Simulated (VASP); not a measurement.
# BaTiO3 (P4/mmm) in VASP: notebook

BaTiO3 is run at these levels: PBEsol; tasks: single point.

Everything below comes from runs of VASP 6.6.1. Logs are shortened: lines on timing, memory, paths and dates and some standing lists are left out, and cuts for length are marked.

### 1 The cell of the first run

It takes space group P4/mmm (No. 123, tetragonal). The conventional cell has a = 3.970 Å, b = 3.970 Å, c = 4.010 Å, α = 90.00°, β = 90.00°, γ = 90.00°. Within 3.7 Å of Ba (site symmetry 4/mmm) lie 12 O at 2.81 to 2.82 Å and 8 Ti at 3.45 Å. Ti (site symmetry 4/mmm) has 6 O at 1.98 to 2.00 Å within 2.6 Å. Within 2.6 Å of O (site symmetry mmm) lie 2 Ti at 1.98 Å. O (site symmetry 4/mmm) has 2 Ti at 2.00 Å and 4 Ba at 2.81 Å and 8 O at 2.82 Å within 2.9 Å.

### 2 Single point, PBEsol (strain along c alone, the other axes held: +1.0 %)

The input, INCAR:

```
SYSTEM = BaTiO3
PREC = Accurate
ENCUT = 520
EDIFF = 1E-7
ISMEAR = 0
SIGMA = 0.02
LREAL = .FALSE.
LASPH = .TRUE.
NELM = 100
ALGO = Normal
ISIF = 2
LWAVE = .FALSE.
LCHARG = .FALSE.
GGA = PS
NBANDS = 28
```

The input, KPOINTS:

```
regular mesh
0
G
  8 8 8
  0 0 0
```

The input, POSCAR:

```
BaTiO3
1.0
    3.9698693310      0.0000000000      0.0000000000
    0.0000000000      3.9698693310      0.0000000000
    0.0000000000      0.0000000000      4.0095680243
Ba Ti O
1 1 3
Direct
    0.5000000000      0.5000000000      0.5000000000
    0.0000000000      0.0000000000      0.0000000000
    0.5000000000      0.0000000000      0.0000000000
    0.0000000000      0.5000000000      0.0000000000
    0.0000000000      0.0000000000      0.5000000000
```

Potentials or basis: VASP PAW PBE potentials, release 64 (Ba_sv, Ti_sv, O).

On the command line:

```sh
$ cat potpaw_PBE.64/Ba_sv/POTCAR potpaw_PBE.64/Ti_sv/POTCAR potpaw_PBE.64/O/POTCAR > POTCAR
$ mpirun -np 1 vasp_std > vasp.out
```

OUTCAR:

```text
SYSTEM = BaTiO3
   PREC = Accurate
   ENCUT = 520
   EDIFF = 1E-7
   ISMEAR = 0
   LREAL = .FALSE.
   LASPH = .TRUE.
   NELM = 100
   ISIF = 2
   GGA = PS

 ion  position               nearest neighbor table
   1  0.500  0.500  0.500-   5 2.81   5 2.81   5 2.81   5 2.81   4 2.82   3 2.82   4 2.82   3 2.82
                             4 2.82   3 2.82   4 2.82   3 2.82   2 3.45   2 3.45   2 3.45   2 3.45
   2  0.000  0.000  0.000-   3 1.98   4 1.98   4 1.98   3 1.98   5 2.00   5 2.00   1 3.45   1 3.45
                             1 3.45   1 3.45   1 3.45   1 3.45   1 3.45   1 3.45
   3  0.500  0.000  0.000-   2 1.98   2 1.98   1 2.82   1 2.82   1 2.82   1 2.82
   4  0.000  0.500  0.000-   2 1.98   2 1.98   1 2.82   1 2.82   1 2.82   1 2.82
   5  0.000  0.000  0.500-   2 2.00   2 2.00   1 2.81   1 2.81   1 2.81   1 2.81

  LATTYP: Found a simple tetragonal cell.
 ALAT       =     3.9698693310
 C/A-ratio  =     1.0100000000

  Lattice vectors:

 A1 = (   3.9698693310,   0.0000000000,   0.0000000000)
 A2 = (   0.0000000000,   3.9698693310,   0.0000000000)
 A3 = (   0.0000000000,   0.0000000000,   4.0095680243)

Analysis of symmetry for initial positions (statically):
=====================================================================
 Subroutine PRICEL returns:
 Original cell was already a primitive cell.

 Routine SETGRP: Setting up the symmetry group for a
 simple tetragonal supercell.

 Subroutine GETGRP returns: Found 16 space group operations
 (whereof 16 operations were pure point group operations)
 out of a pool of 16 trial point group operations.

The static configuration has the point symmetry D_4h.

Analysis of symmetry for dynamics (positions and initial velocities):
=====================================================================
 Subroutine PRICEL returns:
 Original cell was already a primitive cell.

 Routine SETGRP: Setting up the symmetry group for a
 simple tetragonal supercell.

 Subroutine GETGRP returns: Found 16 space group operations
 (whereof 16 operations were pure point group operations)
 out of a pool of 16 trial point group operations.

The dynamic configuration has the point symmetry D_4h.

 Subroutine INISYM returns: Found 16 space group operations
 (whereof 16 operations are pure point group operations),
 and found     1 'primitive' translations

----------------------------------------------------------------------------------------

                                     Primitive cell

  volume of cell :      63.1902

  direct lattice vectors                    reciprocal lattice vectors
     3.969869331  0.000000000  0.000000000     0.251897460  0.000000000  0.000000000
     0.000000000  3.969869331  0.000000000     0.000000000  0.251897460  0.000000000
     0.000000000  0.000000000  4.009568024     0.000000000  0.000000000  0.249403425

  length of vectors
     3.969869331  3.969869331  4.009568024     0.251897460  0.251897460  0.249403425

  position of ions in fractional coordinates (direct lattice)
     0.500000000  0.500000000  0.500000000
     0.000000000  0.000000000  0.000000000
     0.500000000  0.000000000  0.000000000
     0.000000000  0.500000000  0.000000000
     0.000000000  0.000000000  0.500000000

  ion indices of the primitive-cell ions
   primitive index   ion index
                 1           1
                 2           2
                 3           3
                 4           4
                 5           5

----------------------------------------------------------------------------------------

 KPOINTS: regular mesh

Automatic generation of k-mesh.
 Grid dimensions read from file:
 generate k-points for:    8    8    8

 Generating k-lattice:

  Cartesian coordinates                     Fractional coordinates (reciprocal lattice)
     0.031487182  0.000000000  0.000000000     0.125000000  0.000000000  0.000000000
     0.000000000  0.031487182  0.000000000     0.000000000  0.125000000  0.000000000
     0.000000000  0.000000000  0.031175428     0.000000000  0.000000000  0.125000000

  Length of vectors
     0.031487182  0.031487182  0.031175428

  Shift w.r.t. Gamma in fractional coordinates (k-lattice)
     0.000000000  0.000000000  0.000000000

 Subroutine IBZKPT returns following result:
 ===========================================

 Found     75 irreducible k-points:

 Following reciprocal coordinates:
            Coordinates               Weight
  0.000000  0.000000  0.000000      1.000000
  0.125000  0.000000  0.000000      4.000000
  0.250000  0.000000  0.000000      4.000000
  0.375000  0.000000  0.000000      4.000000
  0.500000  0.000000  0.000000      2.000000
  0.125000  0.125000  0.000000      4.000000
[... 16 lines left out ...]
  0.375000  0.125000  0.125000     16.000000
  0.500000  0.125000  0.125000      8.000000
 [... further k-points ...]
   k-points           NKPTS =     75   k-points in BZ     NKDIM =     75   number of bands    NBANDS=     28
   number of dos      NEDOS =    301   number of ions     NIONS =      5
   total plane-waves  NPLWV =  27000
   dimension x,y,z NGX =    30 NGY =   30 NGZ =   30
   dimension x,y,z NGXF=    60 NGYF=   60 NGZF=   60
   ions per type =               1   1   3
   NGX,Y,Z   is equivalent  to a cutoff of  12.56, 12.56, 12.44 a.u.
   NGXF,Y,Z  is equivalent  to a cutoff of  25.13, 25.13, 24.88 a.u.
 SYSTEM =  BaTiO3
   PREC   = accura    normal or accurate (medium, high low for compatibility)
   ISTART =      0    job   : 0-new  1-cont  2-samecut
   ICHARG =      2    charge: 1-file 2-atom 10-const
   ISPIN  =      1    spin polarized calculation?
   LNONCOLLINEAR =      F non collinear calculations
   LSORBIT =      F    spin-orbit coupling
   LASPH  =      T    aspherical Exc in radial PAW
   ENCUT  =  520.0 eV  38.22 Ry    6.18 a.u.   7.38  7.38  7.46*2*pi/ulx,y,z
   NELM   =    100;   NELMIN=  2; NELMDL= -5     # of ELM steps
   EDIFF  = 0.1E-06   stopping-criterion for ELM
   LREAL  =      F    real-space projection
   EDIFFG = 0.1E-05   stopping-criterion for IOM
   NSW    =      0    number of steps for IOM
   IBRION =     -1    ionic relax: 0-MD 1-quasi-New 2-CG
   NFREE  =      0    steps in history (QN), initial steepest desc. (CG)
   ISIF   =      2    stress and relaxation
   ISYM   =      2    0-nonsym 1-usesym 2-fastsym
   POTIM  = 0.5000    time-step for ionic-motion
   TEBEG  =    0.0;   TEEND  =   0.0 temperature during run
   PSTRESS=    0.0 pullay stress
   NELECT =      40.0000    total number of electrons
   NUPDOWN=      -1.0000    fix difference up-down
   EMIN   =  10.00;   EMAX   =-10.00  energy-range for DOS
   EFERMI =   0.00;   METHOD = LEGACY
   ISMEAR =     0;   SIGMA  =   0.02  broadening in eV -4-tet -1-fermi 0-gaus
   EFERMI_NEDOS =   21; number of points for ismear=-14 and -15
   IALGO  =     38    algorithm
   IMIX   =      4    mixing-type and parameters
     AMIX     =   0.40;   BMIX     =  1.00
     AMIX_MAG =   1.60;   BMIX_MAG =  1.00
  volume/ion in A,a.u.               =      12.64        85.29
  Fermi-wavevector in a.u.,A,eV,Ry     =   1.405653  2.656299 26.883216  1.975861
  Thomas-Fermi vector in A             =   2.528093
   LORBIT       =      0    0 simple, 1 ext, 2 COOP (PROOUT), +10 PAW based schemes
   GGA     = PS    functional components
   LHFCALC =     F    Hartree Fock is set to
   AEXX    =    0.0000 exact exchange contribution
   IVDW    =     0    specifies the selected vdW correction
   LEPSILON=     F    determine dielectric tensor
   LRPA    =     F    only Hartree local field effects (RPA)
 non-spin polarized calculation
 Gauss-broadening in eV      SIGMA  =   0.02
  energy-cutoff  :      520.00
  volume of cell :       63.19
 maximum number of plane-waves:      1743
 NGX is ok and might be reduce to    30

 number of electron      39.9999978 magnetization

 Free energy of the ion-electron system (eV)
  ---------------------------------------------------
  ext. energy  EPLUGINS =         0.00000000
  ---------------------------------------------------
  free energy    TOTEN  =       -41.97906634 eV

  energy without entropy =      -41.97906634  energy(sigma->0) =      -41.97906634

 E-fermi :   4.0097     XC(G=0): -11.5949

 val. band max:        3.8198189482   @ k =   0.5000   0.5000   0.5000
 cond. band min:       5.5251215229   @ k =   0.0000   0.0000   0.0000
 fundamental gap:      1.7053025747
 Fermi energy:         4.0097341764

 k-point     1 :       0.0000    0.0000    0.0000
  band No.  band energies     occupation
      1     -52.5034      2.00000
      2     -28.8377      2.00000
      3     -28.8377      2.00000
      4     -28.8322      2.00000
      5     -20.9225      2.00000
      6     -13.0471      2.00000
[... 20 lines left out ...]
     27       8.7856      0.00000
     28      11.1528      0.00000

 k-point     2 :       0.1250    0.0000    0.0000
  band No.  band energies     occupation
      1     -52.5033      2.00000
      2     -28.8466      2.00000
      3     -28.8373      2.00000
      4     -28.8319      2.00000
      5     -20.9030      2.00000
      6     -13.0531      2.00000
[... 20 lines left out ...]
     27       9.1014      0.00000
     28      11.5412      0.00000

 k-point     3 :       0.2500    0.0000    0.0000
  band No.  band energies     occupation
      1     -52.5028      2.00000
      2     -28.8680      2.00000
      3     -28.8365      2.00000
      4     -28.8310      2.00000
      5     -20.8553      2.00000
      6     -13.1240      2.00000
[... 20 lines left out ...]
     27       9.9111      0.00000
     28      12.1785      0.00000

 k-point     4 :       0.3750    0.0000    0.0000
  band No.  band energies     occupation
      1     -52.5024      2.00000
      2     -28.8892      2.00000
      3     -28.8357      2.00000
      4     -28.8302      2.00000
      5     -20.8065      2.00000
      6     -13.2432      2.00000
[... 578 lines left out ...]
     27      10.3903      0.00000
     28      12.1490      0.00000

 k-point    23 :       0.3750    0.1250    0.1250
  band No.  band energies     occupation
      1     -52.5021      2.00000
      2     -28.8881      2.00000
      3     -28.8440      2.00000
      4     -28.8375      2.00000
      5     -20.7810      2.00000
      6     -13.1065      2.00000
[... 20 lines left out ...]
     27      11.3371      0.00000
     28      12.4786      0.00000

 k-point    24 :       0.5000    0.1250    0.1250
  band No.  band energies     occupation
      1     -52.5019      2.00000
      2     -28.8968      2.00000
      3     -28.8437      2.00000
      4     -28.8371      2.00000
      5     -20.7625      2.00000
      6     -13.1460      2.00000
[... 20 lines left out ...]
     27      11.7334      0.00000
     28      12.6119      0.00000

 [... further k-points ...]
[... 5 lines left out ...]
  --------------------------------------------------------------------------------------
  -------------------------------------------------------------------------------------
  Total        0.3399566      0.3399566     -0.4543085      0.0000000     -0.0000000      0.0000000
  in kB        8.6195383      8.6195383    -11.5189103      0.0000000     -0.0000000      0.0000000
  external PRESSURE =       1.9067221 kB  Pullay stress =       0.0000000 kB

 VOLUME and BASIS-vectors are now :
 -----------------------------------------------------------------------------
  energy-cutoff  :      520.00
  volume of cell :       63.19
      direct lattice vectors                 reciprocal lattice vectors
     3.969869331  0.000000000  0.000000000     0.251897460  0.000000000  0.000000000
     0.000000000  3.969869331  0.000000000     0.000000000  0.251897460  0.000000000
     0.000000000  0.000000000  4.009568024     0.000000000  0.000000000  0.249403425

 POSITION                                       TOTAL-FORCE (eV/Angst)
 -----------------------------------------------------------------------------------
      1.98493      1.98493      2.00478         0.000000      0.000000      0.000000
      0.00000      0.00000      0.00000         0.000000      0.000000      0.000000
      1.98493      0.00000      0.00000         0.000000      0.000000      0.000000
      0.00000      1.98493      0.00000         0.000000      0.000000      0.000000
      0.00000      0.00000      2.00478         0.000000      0.000000      0.000000
 -----------------------------------------------------------------------------------
    total drift:                                0.000000     -0.000000      0.000000

  FREE ENERGIE OF THE ION-ELECTRON SYSTEM (eV)
  ---------------------------------------------------
  free  energy   TOTEN  =       -41.9790663386 eV

  energy  without entropy=      -41.9790663386  energy(sigma->0) =      -41.97906634
```

Wall time 58 s (1 thread of Intel Xeon 6975P-C (Granite Rapids), shared host); peak memory 0.26 GiB.

What came out:

| Property | Result |
| --- | --- |
| Free energy | -41.9791 eV |
| Pressure | 0.2 GPa |
| Band gap on the k mesh | 1.71 eV (least direct gap 1.85 eV) |

Stress tensor (GPa, compression positive):
```
 0.86  0.00  0.00
 0.00  0.86  0.00
 0.00  0.00 -1.15
```

Levels at points of the mesh, in eV from the valence-band top:
```tsv
k point	band 17	band 18	band 19	band 20	band 21	band 22	band 23	band 24
(0.00, 0.00, 0.00)	-1.14	-0.15	-0.14	-0.14	1.71	1.71	1.72	3.98
(0.50, 0.00, 0.00)	-1.93	-1.93	-0.75	-0.74	1.88	3.57	3.58	4.01
(0.50, 0.50, 0.00)	-1.75	-0.83	-0.83	-0.09	3.58	3.58	4.01	4.82
(0.00, 0.00, 0.50)	-1.81	-1.81	-0.73	-0.73	1.89	3.49	3.49	4.07
(0.50, 0.00, 0.50)	-1.75	-0.92	-0.91	-0.12	3.50	3.59	3.96	4.92
(0.50, 0.50, 0.50)	-2.40	-0.02	-0.02	0.00	4.23	4.23	4.28	6.66
```

Caveat: the cell differs from its parent crystal (strain along c alone, the other axes held: +1.0 %); the PAW data sets were made with another functional, which shifts forces and pressure a little; spin-orbit coupling is left out, which moves the levels of the heavy elements.

(Continued in part 2 of 2.)
